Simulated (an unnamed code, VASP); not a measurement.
Two plane-wave programs on FeO

```
Fe O
1.0
     1.54861    0.89409    2.56899
    -1.54861    0.89409    2.56899
     0.00000   -1.78818    2.56899
Fe O
1 1
Direct
  0.00000 0.00000 0.00000
  0.50000 0.50000 0.50000
```

Alike in both runs: task single point; functional PBEsol; k mesh 11 × 11 × 11; occupations fermi-dirac, width 0.05 eV; collinear spin.

```csv
,VASP,unnamed code
version,VASP 6.6.1,unnamed code
potentials or method,"VASP PAW PBE potentials, release 64 (Fe_sv, O)",unnamed-code PAW
plane-wave cutoff (eV),700,420
valence electrons in the cell,22,22
```

```csv
,VASP,unnamed code,unnamed code less VASP
gap on the k mesh at the Fermi level (eV),none,none,-
pressure (GPa),-18.8,-17.8,+0.97
"traceless stress, the component that is largest in VASP (GPa)",-0.73,-0.71,+0.017
net moment per atom (μB),2.00,2.00,0.000
size of the moment on the site where the two differ most (μB),0.29,0.31,+0.026
```

VASP's potentials were made for PBE, not for PBEsol. Site moments also hang on the region over which each program counts them. A gap of «none» marks a metal or a gap that the smearing closes. The functional is the same, so the differences come from potentials, cutoffs and numerics.

Run times:

- unnamed code: 9 s of wall time on 1 thread of an Intel Xeon at 2.3 GHz, started by `dft run input.yaml --threads 1 --pin off --max-ram 3584MiB --backend cpu --events-out ev --progress --plain --runs-dir out`.

Each run was timed once on a host shared with other jobs, which can slow it. A time includes anything else that the run computed. The unnamed code was a development build. These times show the scale of the cost.
